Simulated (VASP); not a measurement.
# HfN (Fm-3m) in VASP: a series of runs

HfN is run at these levels: PBEsol; tasks: single point, relaxation of cell and atoms.

All numbers are computed with VASP 6.6.1; they aren't measurements. Logs are shortened: lines on timing, memory, paths and dates and some standing lists are left out, and cuts for length are marked.

## Step 1: The cell of the first run

Symmetry: Fm-3m, No. 225, cubic system. Conventional cell: a = 4.410 Å, b = 4.410 Å, c = 4.410 Å, α = 90.00°, β = 90.00°, γ = 90.00°. Hf (site symmetry m-3m) has 6 N at 2.21 Å within 2.9 Å. Within 2.9 Å of N (site symmetry m-3m) lie 6 Hf at 2.21 Å.

## Step 2: Single point, PBEsol

File INCAR:

```
PREC = Accurate
ENCUT = 600
EDIFF = 1E-6
ISMEAR = -1
SIGMA = 0.1
LREAL = F
LASPH = T
NELM = 120
ALGO = Normal
ISIF = 2
LWAVE = F
LCHARG = F
GGA = PS
NBANDS = 14
GGA_COMPAT = F
```

File KPOINTS:

```
Automatic mesh
0
Gamma
  11 11 11
```

File POSCAR:

```
HfN
1.0
    3.1184316509      0.0000000000      0.0000000000
    1.5592158254      2.7006410296      0.0000000000
    1.5592158254      0.9002136765      2.5461887808
Hf N
1 1
Direct
    0.0000000000      0.0000000000      0.0000000000
    0.5000000000      0.5000000000      0.5000000000
```

Potentials or basis: VASP PAW PBE potentials, release 64 (Hf_pv, N).

Started as:

```bash
$ cat potpaw_PBE.64/Hf_pv/POTCAR potpaw_PBE.64/N/POTCAR > POTCAR
$ mpirun -np 1 vasp_std > vasp.out
```

OUTCAR:

```text
PREC = Accurate
   ENCUT = 600
   EDIFF = 1E-6
   ISMEAR = -1
   LREAL = F
   LASPH = T
   NELM = 120
   ISIF = 2
   GGA = PS

 ion  position               nearest neighbor table
   1  0.000  0.000  0.000-   2 2.21   2 2.21   2 2.21   2 2.21   2 2.21   2 2.21
   2  0.500  0.500  0.500-   1 2.21   1 2.21   1 2.21   1 2.21   1 2.21   1 2.21

  LATTYP: Found a face centered cubic cell.
 ALAT       =     4.4101283339

  Lattice vectors:

 A1 = (   3.1184316509,   0.0000000000,   0.0000000000)
 A2 = (   1.5592158254,   2.7006410296,   0.0000000000)
 A3 = (   1.5592158254,   0.9002136765,   2.5461887808)

Analysis of symmetry for initial positions (statically):
=====================================================================
 Subroutine PRICEL returns:
 Original cell was already a primitive cell.

 Routine SETGRP: Setting up the symmetry group for a
 face centered cubic supercell.

 Subroutine GETGRP returns: Found 48 space group operations
 (whereof 48 operations were pure point group operations)
 out of a pool of 48 trial point group operations.

The static configuration has the point symmetry O_h .

Analysis of symmetry for dynamics (positions and initial velocities):
=====================================================================
 Subroutine PRICEL returns:
 Original cell was already a primitive cell.

 Routine SETGRP: Setting up the symmetry group for a
 face centered cubic supercell.

 Subroutine GETGRP returns: Found 48 space group operations
 (whereof 48 operations were pure point group operations)
 out of a pool of 48 trial point group operations.

The dynamic configuration has the point symmetry O_h .

 Subroutine INISYM returns: Found 48 space group operations
 (whereof 48 operations are pure point group operations),
 and found     1 'primitive' translations

----------------------------------------------------------------------------------------

                                     Primitive cell

  volume of cell :      21.4434

  direct lattice vectors                    reciprocal lattice vectors
     3.118431651  0.000000000  0.000000000     0.320674016 -0.185141229 -0.130914619
     1.559215825  2.700641030  0.000000000     0.000000000  0.370282459 -0.130914619
     1.559215825  0.900213676  2.546188781     0.000000000  0.000000000  0.392743856

  length of vectors
     3.118431651  3.118431651  3.118431651     0.392743856  0.392743856  0.392743856

  position of ions in fractional coordinates (direct lattice)
     0.000000000  0.000000000  0.000000000
     0.500000000  0.500000000  0.500000000

  ion indices of the primitive-cell ions
   primitive index   ion index
                 1           1
                 2           2

----------------------------------------------------------------------------------------

 KPOINTS: Automatic mesh

Automatic generation of k-mesh.
 Grid dimensions read from file:
 generate k-points for:   11   11   11

 Generating k-lattice:

  Cartesian coordinates                     Fractional coordinates (reciprocal lattice)
     0.029152183 -0.016831021 -0.011901329     0.090909091  0.000000000 -0.000000000
     0.000000000  0.033662042 -0.011901329     0.000000000  0.090909091 -0.000000000
     0.000000000  0.000000000  0.035703987     0.000000000  0.000000000  0.090909091

  Length of vectors
     0.035703987  0.035703987  0.035703987

  Shift w.r.t. Gamma in fractional coordinates (k-lattice)
     0.000000000  0.000000000  0.000000000

 Subroutine IBZKPT returns following result:
 ===========================================

 Found     56 irreducible k-points:

 Following reciprocal coordinates:
            Coordinates               Weight
  0.000000  0.000000  0.000000      1.000000
  0.090909  0.000000  0.000000      8.000000
  0.181818  0.000000  0.000000      8.000000
  0.272727  0.000000 -0.000000      8.000000
  0.363636  0.000000 -0.000000      8.000000
  0.454545  0.000000  0.000000      8.000000
[... 16 lines left out ...]
 -0.272727  0.181818  0.000000     24.000000
 -0.181818  0.181818 -0.000000     12.000000
 [... further k-points ...]
   k-points           NKPTS =     56   k-points in BZ     NKDIM =     56   number of bands    NBANDS=     14
   number of dos      NEDOS =    301   number of ions     NIONS =      2
   total plane-waves  NPLWV =  21952
   dimension x,y,z NGX =    28 NGY =   28 NGZ =   28
   dimension x,y,z NGXF=    56 NGYF=   56 NGZF=   56
   ions per type =               1   1
   NGX,Y,Z   is equivalent  to a cutoff of  14.93, 14.93, 14.93 a.u.
   NGXF,Y,Z  is equivalent  to a cutoff of  29.85, 29.85, 29.85 a.u.
 SYSTEM =  unknown system
   PREC   = accura    normal or accurate (medium, high low for compatibility)
   ISTART =      0    job   : 0-new  1-cont  2-samecut
   ICHARG =      2    charge: 1-file 2-atom 10-const
   ISPIN  =      1    spin polarized calculation?
   LNONCOLLINEAR =      F non collinear calculations
   LSORBIT =      F    spin-orbit coupling
   LASPH  =      T    aspherical Exc in radial PAW
   ENCUT  =  600.0 eV  44.10 Ry    6.64 a.u.   6.23  6.23  6.23*2*pi/ulx,y,z
   NELM   =    120;   NELMIN=  2; NELMDL= -5     # of ELM steps
   EDIFF  = 0.1E-05   stopping-criterion for ELM
   LREAL  =      F    real-space projection
   EDIFFG = 0.1E-04   stopping-criterion for IOM
   NSW    =      0    number of steps for IOM
   IBRION =     -1    ionic relax: 0-MD 1-quasi-New 2-CG
   NFREE  =      0    steps in history (QN), initial steepest desc. (CG)
   ISIF   =      2    stress and relaxation
   ISYM   =      2    0-nonsym 1-usesym 2-fastsym
   POTIM  = 0.5000    time-step for ionic-motion
   TEBEG  =    0.0;   TEEND  =   0.0 temperature during run
   PSTRESS=    0.0 pullay stress
   NELECT =      15.0000    total number of electrons
   NUPDOWN=      -1.0000    fix difference up-down
   EMIN   =  10.00;   EMAX   =-10.00  energy-range for DOS
   EFERMI =   0.00;   METHOD = LEGACY
   ISMEAR =    -1;   SIGMA  =   0.10  broadening in eV -4-tet -1-fermi 0-gaus
   EFERMI_NEDOS =   21; number of points for ismear=-14 and -15
   IALGO  =     38    algorithm
   IMIX   =      4    mixing-type and parameters
     AMIX     =   0.40;   BMIX     =  1.00
     AMIX_MAG =   1.60;   BMIX_MAG =  1.00
  volume/ion in A,a.u.               =      10.72        72.35
  Fermi-wavevector in a.u.,A,eV,Ry     =   1.453251  2.746247 28.734675  2.111939
  Thomas-Fermi vector in A             =   2.570539
   LORBIT       =      0    0 simple, 1 ext, 2 COOP (PROOUT), +10 PAW based schemes
   GGA     = PS    functional components
   LHFCALC =     F    Hartree Fock is set to
   AEXX    =    0.0000 exact exchange contribution
   IVDW    =     0    specifies the selected vdW correction
   LEPSILON=     F    determine dielectric tensor
   LRPA    =     F    only Hartree local field effects (RPA)
 non-spin polarized calculation
  energy-cutoff  :      600.00
  volume of cell :       21.44
 maximum number of plane-waves:       730
 NGX is ok and might be reduce to    28

 number of electron      14.9999999 magnetization

 Free energy of the ion-electron system (eV)
  ---------------------------------------------------
  ext. energy  EPLUGINS =         0.00000000
  ---------------------------------------------------
  free energy    TOTEN  =       -22.93623966 eV

  energy without entropy =      -22.91497216  energy(sigma->0) =      -22.92560591

 E-fermi :   8.8034     XC(G=0): -13.2772

 val. band max:        8.7827544457   @ k =   0.4545   0.1818   0.0000
 cond. band min:       8.8245652872   @ k =  -0.0909   0.0909  -0.0000
 fundamental gap:      0.0418108415
 Fermi energy:         8.8034477983

 k-point     1 :       0.0000    0.0000    0.0000
  band No.  band energies     occupation
      1     -21.9144      2.00000
      2     -21.9144      2.00000
      3     -21.9144      2.00000
      4      -9.0124      2.00000
      5       5.7933      2.00000
      6       5.7933      2.00000
      7       5.7934      2.00000
      8       8.4364      1.95032
      9       8.4364      1.95032
     10       8.4364      1.95032
     11      10.9773      0.00000
     12      10.9773      0.00000
     13      11.3955      0.00000
     14      18.5700      0.00000

 k-point     2 :       0.0909    0.0000    0.0000
  band No.  band energies     occupation
      1     -22.0280      2.00000
      2     -21.9232      2.00000
      3     -21.9232      2.00000
      4      -8.7864      2.00000
      5       4.9698      2.00000
      6       5.2716      2.00000
      7       5.2716      2.00000
      8       8.6745      1.56803
      9       8.7382      1.31513
     10       8.7382      1.31513
     11      11.6723      0.00000
     12      11.6723      0.00000
     13      11.9719      0.00000
     14      19.2715      0.00000

 k-point     3 :       0.1818    0.0000    0.0000
  band No.  band energies     occupation
      1     -22.3194      2.00000
      2     -21.9466      2.00000
      3     -21.9466      2.00000
      4      -8.1726      2.00000
      5       3.3953      2.00000
      6       4.2804      2.00000
      7       4.2804      2.00000
      8       9.0573      0.14640
      9       9.4937      0.00201
     10       9.4937      0.00201
     11      13.2561      0.00000
     12      13.2805      0.00000
     13      13.2805      0.00000
     14      21.0560      0.00000
[... 324 lines left out ...]
 k-point    23 :      -0.2727    0.1818    0.0000
  band No.  band energies     occupation
      1     -22.8305      2.00000
      2     -22.2697      2.00000
      3     -21.9991      2.00000
      4      -6.6812      2.00000
      5       0.8155      2.00000
      6       2.6652      2.00000
      7       3.4185      2.00000
      8      10.3758      0.00000
      9      10.9147      0.00000
     10      12.7984      0.00000
     11      13.7691      0.00000
     12      16.7236      0.00000
     13      18.1643      0.00000
     14      21.3808      0.00000

 k-point    24 :      -0.1818    0.1818   -0.0000
  band No.  band energies     occupation
      1     -22.6352      2.00000
      2     -22.1754      2.00000
      3     -21.9563      2.00000
      4      -7.2253      2.00000
      5       1.5737      2.00000
      6       3.0146      2.00000
      7       3.8974      2.00000
      8       9.7799      0.00011
      9       9.9818      0.00002
     10      12.2869      0.00000
     11      12.5521      0.00000
     12      15.7117      0.00000
     13      16.7628      0.00000
     14      21.4409      0.00000

 [... further k-points ...]
[... 5 lines left out ...]
  --------------------------------------------------------------------------------------
  -------------------------------------------------------------------------------------
  Total        2.3740116      2.3740116      2.3740116     -0.0000000     -0.0000000     -0.0000000
  in kB      177.3779866    177.3779866    177.3779866     -0.0000000     -0.0000000     -0.0000000
  external PRESSURE =     177.3779866 kB  Pullay stress =       0.0000000 kB

 VOLUME and BASIS-vectors are now :
 -----------------------------------------------------------------------------
  energy-cutoff  :      600.00
  volume of cell :       21.44
      direct lattice vectors                 reciprocal lattice vectors
     3.118431651  0.000000000  0.000000000     0.320674016 -0.185141229 -0.130914619
     1.559215825  2.700641030  0.000000000     0.000000000  0.370282459 -0.130914619
     1.559215825  0.900213676  2.546188781     0.000000000  0.000000000  0.392743856

 POSITION                                       TOTAL-FORCE (eV/Angst)
 -----------------------------------------------------------------------------------
      0.00000      0.00000      0.00000        -0.000000     -0.000000      0.000000
      3.11843      1.80043      1.27309         0.000000      0.000000      0.000000
 -----------------------------------------------------------------------------------
    total drift:                                0.000000      0.000000      0.000000

  FREE ENERGIE OF THE ION-ELECTRON SYSTEM (eV)
  ---------------------------------------------------
  free  energy   TOTEN  =       -22.9362396634 eV

  energy  without entropy=      -22.9149721620  energy(sigma->0) =      -22.92560591
```

Wall time 37 s (1 thread of Intel Xeon 8481C, shared host); peak memory 0.17 GiB.

Results:

```yaml
Free_energy: -22.9362 eV
Pressure: 17.7 GPa
Band_gap_on_the_k_mesh: zero (an odd number of electrons rules out a gap without spin polarisation)
```

Caveat: the cell stands under pressure; the PAW data sets were made with another functional, which shifts forces and pressure a little; spin-orbit coupling is left out, which moves the levels of the heavy elements; an odd number of electrons without spin polarisation forces a metal; a magnetic or distorted state may lie lower.

## Step 3: Relaxation of cell and atoms, PBEsol, target pressure 5 GPa, at which the enthalpy is minimised

This run uses another cell than the first one, of 11.48 Å³/atom.

File INCAR:

```
  PREC = Accurate
  ENCUT = 600
  EDIFF = 1E-7
  ISMEAR = -1
  SIGMA = 0.1
  LREAL = F
  LASPH = T
  NELM = 120
  ALGO = Normal
  ISIF = 3
  LWAVE = F
  LCHARG = F
  GGA = PS
  IBRION = 2
  NSW = 80
  EDIFFG = -0.01
  PSTRESS = 50.0
  GGA_COMPAT = F
  NELMIN = 4
```

KPOINTS is that of step 2.

File POSCAR:

```
HfN
1.0
    3.1904660000      0.0000000000      0.0000000000
    1.5952330000      2.7630246059      0.0000000000
    1.5952330000      0.9210082020      2.6050045806
Hf N
1 1
Direct
    0.0000000000      0.0000000000      0.0000000000
    0.5000000000      0.5000000000      0.5000000000
```

Potentials or basis: VASP PAW PBE potentials, release 64 (Hf_pv, N).

Started as:

```bash
$ cat potpaw_PBE.64/Hf_pv/POTCAR potpaw_PBE.64/N/POTCAR > POTCAR
$ mpirun -np 1 vasp_std > vasp.out
```

Wall time 72 s (1 thread of Intel Xeon 8481C, shared host); peak memory 0.18 GiB.

It converged, with:

```yaml
Free_energy: -22.9958 eV
Relaxed_volume: 11.13 Å³/atom
Relaxed_cell: a = 3.158 Å, b = 3.158 Å, c = 3.158 Å, α = 60.00°, β = 60.00°, γ = 60.00°
Space_group_after_relaxing_to_0.1_Å: Fm-3m (No. 225)
Energy_change_on_relaxing_the_run_minimises_the_enthalpy: +0.7 meV/atom
Ionic_steps: 4
Pressure_after_relaxing: 5.0 GPa
Band_gap_on_the_k_mesh: zero (an odd number of electrons rules out a gap without spin polarisation)
```

The path:
| step | energy change (eV) | largest force (eV/Å) | pressure (GPa) | volume (Å³) |
| --- | --- | --- | --- | --- |
| 1 | 0.0000 | 0.0000 | -4.09 | 22.96 |
| 2 | 0.1409 | 0.0000 | 28.31 | 20.87 |
| 3 | 0.0010 | 0.0000 | 4.79 | 22.28 |
| 4 | 0.0014 | 0.0000 | 4.99 | 22.26 |

Final structure:
```
Hf N
1.0
     3.15772    0.00000    0.00000
     1.57886    2.73466    0.00000
     1.57886    0.91155    2.57826
Hf N
1 1
Direct
  0.00000 0.00000 0.00000
  0.50000 0.50000 0.50000
```

Levels at points of the mesh, in eV from the Fermi level:
```tsv
k point	band 5	band 6	band 7	band 8	band 9	band 10	band 11
(0.00, 0.00, 0.00)	-2.97	-2.97	-2.97	-0.34	-0.34	-0.34	2.08
```

Caveat: the cell is relaxed towards a set pressure, so the run minimises the enthalpy, not the energy; the PAW data sets were made with another functional, which shifts forces and pressure a little; spin-orbit coupling is left out, which moves the levels of the heavy elements; an odd number of electrons without spin polarisation forces a metal; a magnetic or distorted state may lie lower.

## Step 4: Relaxation of cell and atoms, PBEsol, target pressure 20 GPa, at which the enthalpy is minimised

This run uses another cell than the first one, of 11.48 Å³/atom.

File INCAR:

```
SYSTEM = HfN
ALGO = Normal
EDIFF = 1E-7
EDIFFG = -0.01
ENCUT = 600
GGA = PS
GGA_COMPAT = .FALSE.
IBRION = 2
ISIF = 3
ISMEAR = -1
LASPH = .TRUE.
LCHARG = .FALSE.
LREAL = .FALSE.
LWAVE = .FALSE.
NELM = 120
NELMIN = 4
NSW = 80
PREC = Accurate
PSTRESS = 200.0
SIGMA = 0.1
```

File KPOINTS:

```
k-points
0
G
  11 11 11
  0 0 0
```

POSCAR is that of step 3.

Started as:

```bash
$ cat potpaw_PBE.64/Hf_pv/POTCAR potpaw_PBE.64/N/POTCAR > POTCAR
$ mpirun -np 1 vasp_std > vasp.out
```

Run time: 59 s. Hardware: 1 thread of Intel Xeon 8481C, shared host; peak memory 0.18 GiB.

It converged, with:

```
Free energy                                                : -22.9233 eV
Relaxed volume                                             : 10.66 Å³/atom
Relaxed cell                                               : a = 3.112 Å, b = 3.112 Å, c = 3.112 Å, α = 60.00°, β = 60.00°, γ = 60.00°
Space group after relaxing (to 0.1 Å)                      : Fm-3m (No. 225)
Energy change on relaxing (the run minimises the enthalpy) : +36.9 meV/atom
Ionic steps                                                : 7
Pressure after relaxing                                    : 20.0 GPa
Band gap on the k mesh                                     : zero (an odd number of electrons rules out a gap without spin polarisation)
```

The path:
```tsv
step	energy change (eV)	largest force (eV/Å)	pressure (GPa)	volume (Å³)
1	0.0000	0.0000	-4.09	22.96
2	1.5146	0.0000	122.48	17.69
3	0.0606	0.0000	18.06	21.42
4	0.0710	0.0000	19.60	21.34
5	0.0750	0.0000	20.16	21.30
6	0.0714	0.0000	19.66	21.33
7	0.0739	0.0000	20.02	21.31
```

Final structure:
```yaml
crystal:
  lattice:
    - [3.11208, 0.00000, 0.00000]
    - [1.55604, 2.69514, 0.00000]
    - [1.55604, 0.89838, 2.54100]
  atoms:
    - { symbol: Hf, position: [0.00000, 0.00000, 0.00000] }
    - { symbol: N, position: [0.50000, 0.50000, 0.50000] }
```

Levels at points of the mesh, in eV from the Fermi level:
| k point | band 5 | band 6 | band 7 | band 8 | band 9 | band 10 | band 11 |
| --- | --- | --- | --- | --- | --- | --- | --- |
| (0.00, 0.00, 0.00) | -3.02 | -3.02 | -3.02 | -0.37 | -0.37 | -0.37 | 2.19 |

Caveat: the cell is relaxed towards a set pressure, so the run minimises the enthalpy, not the energy; the PAW data sets were made with another functional, which shifts forces and pressure a little; spin-orbit coupling is left out, which moves the levels of the heavy elements; an odd number of electrons without spin polarisation forces a metal; a magnetic or distorted state may lie lower.

## Step 5: Relaxation of cell and atoms, PBEsol

This run uses another cell than the first one, of 11.48 Å³/atom.

File INCAR:

```
ALGO = Normal
EDIFF = 1E-7
EDIFFG = -0.01
ENCUT = 600
GGA = PS
GGA_COMPAT = F
IBRION = 2
ISIF = 3
ISMEAR = -1
LASPH = T
LCHARG = F
LREAL = F
LWAVE = F
NELM = 120
NELMIN = 4
NSW = 80
PREC = Accurate
SIGMA = 0.1
```

File KPOINTS:

```
k-points
0
Gamma
  11 11 11
```

POSCAR is that of step 4.

Started as:

```bash
$ cat potpaw_PBE.64/Hf_pv/POTCAR potpaw_PBE.64/N/POTCAR > POTCAR
$ mpirun -np 1 vasp_std > vasp.out
```

It took 56 s on 1 thread of Intel Xeon 8481C, shared host; peak memory 0.18 GiB.

The run converged. Its results:

| Item | Value |
| --- | --- |
| Free energy | -23.0014 eV |
| Relaxed volume | 11.32 Å³/atom |
| Relaxed cell | a = 3.175 Å, b = 3.175 Å, c = 3.175 Å, α = 60.00°, β = 60.00°, γ = 60.00° |
| Space group after relaxing (to 0.1 Å) | Fm-3m (No. 225) |
| Energy gained by relaxing | 2.1 meV/atom |
| Ionic steps | 3 |
| Pressure after relaxing | 0.0 GPa |
| Band gap on the k mesh | zero (an odd number of electrons rules out a gap without spin polarisation) |

The path:
```
step  energy change (eV)  largest force (eV/Å)  pressure (GPa)  volume (Å³)
   1              0.0000                0.0000           -4.09        22.96
   2              0.0125                0.0000            8.77        22.00
   3             -0.0043                0.0000           -0.03        22.64
```

Final structure:
```xyz
2
Lattice="3.1752 0.0000 0.0000 1.5876 2.7498 0.0000 1.5876 0.9166 2.5926" Properties=species:S:1:pos:R:3 pbc="T T T"
Hf    0.0000    0.0000    0.0000
N     3.1752    1.8332    1.2963
```

Levels at points of the mesh, in eV from the Fermi level:
```tsv
k point	band 6	band 7	band 8	band 9	band 10	band 11
(0.00, 0.00, 0.00)	-2.96	-2.96	-0.33	-0.33	-0.33	2.04
```

Caveat: the PAW data sets were made with another functional, which shifts forces and pressure a little; spin-orbit coupling is left out, which moves the levels of the heavy elements; an odd number of electrons without spin polarisation forces a metal; a magnetic or distorted state may lie lower.

(Continued in part 2 of 2.)

The gap in the log of VASP goes by the Fermi energy; the results here count the filled bands.